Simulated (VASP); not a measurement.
# NiO (P1) in VASP: single point with PBE+U

Aim: the single point of NiO with PBE+U.

Everything below comes from runs of VASP 6.6.1. Logs are shortened: lines on timing, memory, paths and dates and some standing lists are left out, and cuts for length are marked.

**1. The cell of the first run**

The typed cell holds 4 atoms: a = 5.107 Å, b = 5.107 Å, c = 5.107 Å, α = 33.56°, β = 33.56°, γ = 33.56°.

**2. Single point, PBE+U, collinear spin, antiferromagnetic start**

The input, INCAR:

```
ALGO     = Normal         # electronic algorithm
EDIFF    = 1E-6           # SCF threshold, eV
ENCUT    = 600            # plane-wave cutoff, eV
GGA      = PE             # functional
GGA_COMPAT= False        
ISIF     = 2              # what is computed and relaxed
ISMEAR   = -1             # smearing method
ISPIN    = 2              # spin polarisation
LASPH    = True           # aspherical terms in the spheres
LCHARG   = False          # write CHGCAR
LDAU     = True           # DFT+U
LDAUJ    = 0 0          
LDAUL    = 2 -1           # shell
LDAUPRINT= 1            
LDAUTYPE = 2            
LDAUU    = 4 0            # U, eV
LMAXMIX  = 4              # l up to which the mixer works
LORBIT   = 11             # projections on sites
LREAL    = False          # projectors in reciprocal space
LWAVE    = False          # write WAVECAR
MAGMOM   = 2 -2 0 0       # initial moments
NBANDS   = 28             # bands
NELM     = 200            # most SCF steps
PREC     = Accurate       # precision mode
SIGMA    = 0.05           # smearing width, eV
```

The input, KPOINTS:

```
k-points
0
Gamma
  3 3 3
```

The input, POSCAR:

```
NiO
1.0
    4.1700000000      2.0850000000      2.0850000000
    2.0850000000      4.1700000000      2.0850000000
    2.0850000000      2.0850000000      4.1700000000
Ni O
2 2
Direct
   -0.0043876300      0.0041692000      0.0031653000
    0.4970608300      0.4999452200      0.4993938900
    0.2518191200      0.2534646800      0.2451263200
    0.7443401700      0.7540291800      0.7491932000
```

Potentials or basis: VASP PAW PBE potentials, release 64 (Ni, O).

Run with:

```bash
cat potpaw_PBE.64/Ni/POTCAR potpaw_PBE.64/O/POTCAR > POTCAR
mpirun -np 1 vasp_std > vasp.out
```

OUTCAR:

```text
EDIFF = 1E-6
   ENCUT = 600
   GGA = PE
   ISIF = 2
   ISMEAR = -1
   ISPIN = 2
   LASPH = True
   LORBIT = 11
   LREAL = False
   NELM = 200
   PREC = Accurate

 ion  position               nearest neighbor table
   1  0.996  0.004  0.003-   4 2.07   4 2.07   4 2.07   3 2.08   3 2.09   3 2.11   2 2.92   2 2.93
                             2 2.93   2 2.97   2 2.97   2 2.98
   2  0.497  0.500  0.499-   4 2.07   4 2.08   3 2.08   4 2.09   3 2.10   3 2.10   1 2.92   1 2.93
                             1 2.93   1 2.97   1 2.97   1 2.98
   3  0.252  0.253  0.245-   1 2.08   2 2.08   1 2.09   2 2.10   2 2.10   1 2.11
   4  0.744  0.754  0.749-   1 2.07   1 2.07   1 2.07   2 2.07   2 2.08   2 2.09

  LATTYP: Found a trigonal (rhomboedric) cell.
 ALAT       =     5.1071861137
 COS(alpha) =     0.8333333333

  Lattice vectors:

 A1 = (   4.1700000000,   2.0850000000,   2.0850000000)
 A2 = (   2.0850000000,   4.1700000000,   2.0850000000)
 A3 = (   2.0850000000,   2.0850000000,   4.1700000000)

Analysis of symmetry for initial positions (statically):
=====================================================================
 Subroutine PRICEL returns:
 Original cell was already a primitive cell.

 Routine SETGRP: Setting up the symmetry group for a
 trigonal (rhombohedral) supercell.

 Subroutine GETGRP returns: Found  1 space group operations
 (whereof  1 operations were pure point group operations)
 out of a pool of 12 trial point group operations.

The static configuration has the point symmetry C_1 .

Analysis of symmetry for dynamics (positions and initial velocities):
=====================================================================
 Subroutine PRICEL returns:
 Original cell was already a primitive cell.

 Routine SETGRP: Setting up the symmetry group for a
 trigonal (rhombohedral) supercell.

 Subroutine GETGRP returns: Found  1 space group operations
 (whereof  1 operations were pure point group operations)
 out of a pool of 12 trial point group operations.

The dynamic configuration has the point symmetry C_1 .

Analysis of structural, dynamic, and magnetic symmetry:
=====================================================================
 Subroutine PRICEL returns:
 Original cell was already a primitive cell.

 Routine SETGRP: Setting up the symmetry group for a
 trigonal (rhombohedral) supercell.

 Subroutine GETGRP returns: Found  1 space group operations
 (whereof  1 operations were pure point group operations)
 out of a pool of 12 trial point group operations.

The overall configuration has the point symmetry C_1 .

 Subroutine INISYM returns: Found  1 space group operations
 (whereof  1 operations are pure point group operations),
 and found     1 'primitive' translations

----------------------------------------------------------------------------------------

                                     Primitive cell

  volume of cell :      36.2559

  direct lattice vectors                    reciprocal lattice vectors
     4.170000000  2.085000000  2.085000000     0.359712230 -0.119904077 -0.119904077
     2.085000000  4.170000000  2.085000000    -0.119904077  0.359712230 -0.119904077
     2.085000000  2.085000000  4.170000000    -0.119904077 -0.119904077  0.359712230

  length of vectors
     5.107186114  5.107186114  5.107186114     0.397676833  0.397676833  0.397676833

  position of ions in fractional coordinates (direct lattice)
     0.995612370  0.004169200  0.003165300
     0.497060830  0.499945220  0.499393890
     0.251819120  0.253464680  0.245126320
     0.744340170  0.754029180  0.749193200

  ion indices of the primitive-cell ions
   primitive index   ion index
                 1           1
                 2           2
                 3           3
                 4           4

[... 103 lines left out ...]

atom =   1  type =  1  l = 2

 onsite density matrix

spin component  1

  0.9768 -0.0001  0.0000 -0.0000  0.0001
 -0.0001  0.9766 -0.0000 -0.0001 -0.0001
  0.0000 -0.0000  1.0167 -0.0002 -0.0004
 -0.0000 -0.0001 -0.0002  0.9768  0.0001
  0.0001 -0.0001 -0.0004  0.0001  1.0175

spin component  2

  0.9738 -0.0000 -0.0028 -0.0000 -0.0027
 -0.0000  0.9735  0.0020 -0.0001 -0.0009
 -0.0028  0.0020  0.1992  0.0046 -0.0011
 -0.0000 -0.0001  0.0046  0.9737  0.0001
 -0.0027 -0.0009 -0.0011  0.0001  0.2015

 occupancies and eigenvectors

  o =  0.1987  v =  0.0000  0.0000  0.0000  0.0000  0.0000  0.0046 -0.0019  0.9264 -0.0056  0.3765      0.0000  0.0000  0.0000  0.0000  0.0000  0.0000  0.0000  0.0000  0.0000  0.0000
  o =  0.2020  v =  0.0000  0.0000  0.0000  0.0000  0.0000 -0.0019 -0.0021  0.3765 -0.0021 -0.9264      0.0000  0.0000  0.0000  0.0000  0.0000  0.0000  0.0000  0.0000  0.0000  0.0000
  o =  0.9735  v =  0.0000  0.0000  0.0000  0.0000  0.0000 -0.1596 -0.9548 -0.0033 -0.2508  0.0017      0.0000  0.0000  0.0000  0.0000  0.0000  0.0000  0.0000  0.0000  0.0000  0.0000
  o =  0.9737  v =  0.0000  0.0000  0.0000  0.0000  0.0000  0.1538 -0.2750  0.0044  0.9490 -0.0000      0.0000  0.0000  0.0000  0.0000  0.0000  0.0000  0.0000  0.0000  0.0000  0.0000
  o =  0.9738  v =  0.0000  0.0000  0.0000  0.0000  0.0000  0.9751 -0.1129 -0.0049 -0.1907 -0.0033      0.0000  0.0000  0.0000  0.0000  0.0000  0.0000  0.0000  0.0000  0.0000  0.0000
  o =  0.9765  v = -0.2239 -0.9261 -0.0014 -0.3038 -0.0008  0.0000  0.0000  0.0000  0.0000  0.0000      0.0000  0.0000  0.0000  0.0000  0.0000  0.0000  0.0000  0.0000  0.0000  0.0000
  o =  0.9768  v =  0.2797 -0.3596  0.0030  0.8902 -0.0035  0.0000  0.0000  0.0000  0.0000  0.0000      0.0000  0.0000  0.0000  0.0000  0.0000  0.0000  0.0000  0.0000  0.0000  0.0000
  o =  0.9768  v =  0.9336 -0.1143 -0.0022 -0.3396 -0.0023  0.0000  0.0000  0.0000  0.0000  0.0000      0.0000  0.0000  0.0000  0.0000  0.0000  0.0000  0.0000  0.0000  0.0000  0.0000
  o =  1.0166  v =  0.0020 -0.0013  0.9244 -0.0027  0.3814  0.0000  0.0000  0.0000  0.0000  0.0000      0.0000  0.0000  0.0000  0.0000  0.0000  0.0000  0.0000  0.0000  0.0000  0.0000
  o =  1.0176  v = -0.0024  0.0019  0.3814 -0.0034 -0.9244  0.0000  0.0000  0.0000  0.0000  0.0000      0.0000  0.0000  0.0000  0.0000  0.0000  0.0000  0.0000  0.0000  0.0000  0.0000

atom =   2  type =  1  l = 2

 onsite density matrix

spin component  1

  0.9733  0.0000 -0.0003 -0.0000  0.0028
  0.0000  0.9736 -0.0004  0.0000 -0.0018
 -0.0003 -0.0004  0.2006 -0.0032  0.0011
 -0.0000  0.0000 -0.0032  0.9734  0.0025
  0.0028 -0.0018  0.0011  0.0025  0.1981

spin component  2

  0.9763 -0.0000 -0.0002 -0.0000 -0.0001
 -0.0000  0.9766  0.0001 -0.0000 -0.0000
 -0.0002  0.0001  1.0166  0.0002  0.0004
 -0.0000 -0.0000  0.0002  0.9764  0.0001
 -0.0001 -0.0000  0.0004  0.0001  1.0158

 occupancies and eigenvectors

  o =  0.1977  v =  0.0035 -0.0019  0.3672  0.0045 -0.9301  0.0000  0.0000  0.0000  0.0000  0.0000      0.0000  0.0000  0.0000  0.0000  0.0000  0.0000  0.0000  0.0000  0.0000  0.0000
  o =  0.2010  v = -0.0010  0.0013  0.9301  0.0027  0.3672  0.0000  0.0000  0.0000  0.0000  0.0000      0.0000  0.0000  0.0000  0.0000  0.0000  0.0000  0.0000  0.0000  0.0000  0.0000
  o =  0.9733  v =  0.9798 -0.0465 -0.0011  0.1943  0.0042  0.0000  0.0000  0.0000  0.0000  0.0000      0.0000  0.0000  0.0000  0.0000  0.0000  0.0000  0.0000  0.0000  0.0000  0.0000
  o =  0.9734  v =  0.1974  0.0743  0.0039 -0.9775 -0.0026  0.0000  0.0000  0.0000  0.0000  0.0000      0.0000  0.0000  0.0000  0.0000  0.0000  0.0000  0.0000  0.0000  0.0000  0.0000
  o =  0.9736  v = -0.0310 -0.9961  0.0009 -0.0820  0.0019  0.0000  0.0000  0.0000  0.0000  0.0000      0.0000  0.0000  0.0000  0.0000  0.0000  0.0000  0.0000  0.0000  0.0000  0.0000
  o =  0.9763  v =  0.0000  0.0000  0.0000  0.0000  0.0000  0.9222  0.0282  0.0021  0.3856  0.0023      0.0000  0.0000  0.0000  0.0000  0.0000  0.0000  0.0000  0.0000  0.0000  0.0000
  o =  0.9764  v =  0.0000  0.0000  0.0000  0.0000  0.0000  0.3854  0.0122  0.0072 -0.9226  0.0024      0.0000  0.0000  0.0000  0.0000  0.0000  0.0000  0.0000  0.0000  0.0000  0.0000
  o =  0.9766  v =  0.0000  0.0000  0.0000  0.0000  0.0000  0.0307 -0.9995  0.0024 -0.0004 -0.0009      0.0000  0.0000  0.0000  0.0000  0.0000  0.0000  0.0000  0.0000  0.0000  0.0000
  o =  1.0157  v =  0.0000  0.0000  0.0000  0.0000  0.0000  0.0010  0.0018  0.3775  0.0010 -0.9260      0.0000  0.0000  0.0000  0.0000  0.0000  0.0000  0.0000  0.0000  0.0000  0.0000
  o =  1.0167  v =  0.0000  0.0000  0.0000  0.0000  0.0000 -0.0055  0.0017  0.9260  0.0059  0.3775      0.0000  0.0000  0.0000  0.0000  0.0000  0.0000  0.0000  0.0000  0.0000  0.0000

 number of electron      31.9999999 magnetization      -0.0000021

 Free energy of the ion-electron system (eV)
  ---------------------------------------------------
  ext. energy  EPLUGINS =         0.00000000
  ---------------------------------------------------
  free energy    TOTEN  =       -21.24533892 eV

  energy without entropy =      -21.24533892  energy(sigma->0) =      -21.24533892

 E-fermi :   7.6445     XC(G=0): -12.6767

 val. band max:        6.4716495701   @ k =   0.3333   0.3333   0.3333
 cond. band min:       9.6184448912   @ k =   0.3333   0.3333  -0.3333
 fundamental gap:      3.1467953211
 Fermi energy:         7.6445052088

 spin component 1

 k-point     1 :       0.0000    0.0000    0.0000
  band No.  band energies     occupation
      1     -12.0617      1.00000
      2     -10.6017      1.00000
      3      -0.3739      1.00000
      4       1.2472      1.00000
      5       1.2633      1.00000
      6       3.4263      1.00000
[... 423 lines left out ...]
     27      24.5277      0.00000
     28      29.8056      0.00000
 Fermi energy:         7.6445052088

 spin component 2

 k-point     1 :       0.0000    0.0000    0.0000
  band No.  band energies     occupation
      1     -12.0614      1.00000
      2     -10.6025      1.00000
      3      -0.3738      1.00000
      4       1.2626      1.00000
      5       1.2814      1.00000
      6       3.4028      1.00000
[... 423 lines left out ...]
     27      24.5414      0.00000
     28      29.8025      0.00000

------------------------ aborting loop because EDIFF is reached ----------------------------------------

  FORCE on cell =-STRESS in cart. coord.  units (eV):
  Direction    XX          YY          ZZ          XY          YZ          ZX
  --------------------------------------------------------------------------------------
  -------------------------------------------------------------------------------------
  Total        0.5159089      0.5146082      0.5208256     -0.0769003     -0.0774766     -0.0764560
  in kB       22.7984573     22.7409758     23.0157268     -3.3982900     -3.4237586     -3.3786568
  external PRESSURE =      22.8517200 kB  Pullay stress =       0.0000000 kB

 VOLUME and BASIS-vectors are now :
 -----------------------------------------------------------------------------
  energy-cutoff  :      600.00
  volume of cell :       36.26
      direct lattice vectors                 reciprocal lattice vectors
     4.170000000  2.085000000  2.085000000     0.359712230 -0.119904077 -0.119904077
     2.085000000  4.170000000  2.085000000    -0.119904077  0.359712230 -0.119904077
     2.085000000  2.085000000  4.170000000    -0.119904077 -0.119904077  0.359712230

 POSITION                                       TOTAL-FORCE (eV/Angst)
 -----------------------------------------------------------------------------------
      4.16700      2.09984      2.09774        -0.145316     -0.196347     -0.273216
      4.15637      4.16238      4.16123         0.173562      0.225261      0.139520
      2.08965      2.09308      2.07569        -0.120564     -0.066039      0.032693
      6.23812      6.25832      6.24824         0.092317      0.037126      0.101002
 -----------------------------------------------------------------------------------
    total drift:                                0.000009      0.000002     -0.000030

  FREE ENERGIE OF THE ION-ELECTRON SYSTEM (eV)
  ---------------------------------------------------
  free  energy   TOTEN  =       -21.2453389194 eV

  energy  without entropy=      -21.2453389194  energy(sigma->0) =      -21.24533892

 total charge

# of ion       s       p       d       tot
------------------------------------------
    1        0.338   0.422   8.259   9.019
    2        0.335   0.414   8.254   9.003
    3        1.548   3.456   0.000   5.004
    4        1.547   3.469   0.000   5.016
--------------------------------------------------
tot          3.769   7.760  16.513  28.042

 magnetization (x)

# of ion       s       p       d       tot
------------------------------------------
    1       -0.004  -0.009   1.642   1.629
    2        0.005   0.009  -1.642  -1.629
    3        0.000  -0.002   0.000  -0.002
    4        0.000   0.000   0.000   0.000
--------------------------------------------------
tot          0.001  -0.002  -0.000  -0.001
```

Run time: 1.9 min. Hardware: 1 thread of Intel Xeon (Emerald Rapids), shared host; peak memory 0.31 GiB.

What came out:

```
Free energy                                           : -21.2453 eV
Pressure                                              : 2.3 GPa
Largest force                                         : 0.366 eV/Å
Band gap on the k mesh                                : 3.15 eV
Net moment                                            : 0.00 μB per cell
Site moments                                          : Ni +1.63, -1.63; O -0.00, +0.00 μB
Valence electrons inside the program's atomic spheres : Ni 9.02, 9.00; O 5.00, 5.02
```

Forces on the atoms (eV/Å):
```
Ni  -0.145 -0.196 -0.273
Ni   0.174  0.225  0.140
O   -0.121 -0.066  0.033
O    0.092  0.037  0.101
```

Stress tensor (GPa, compression positive):
```
 2.28 -0.34 -0.34
-0.34  2.27 -0.34
-0.34 -0.34  2.30
```

Eigenvalues of the final occupation matrices:
| site | spin | trace | eigenvalues |
| --- | --- | --- | --- |
| site 1 d | 1 | 4.96 | 0.98 0.98 0.98 1.02 1.02 |
| site 1 d | 2 | 3.32 | 0.20 0.20 0.97 0.97 0.97 |
| site 2 d | 1 | 3.32 | 0.20 0.20 0.97 0.97 0.97 |
| site 2 d | 2 | 4.96 | 0.98 0.98 0.98 1.02 1.02 |

Caveat: the k points lie up to 0.83 Å⁻¹ apart.
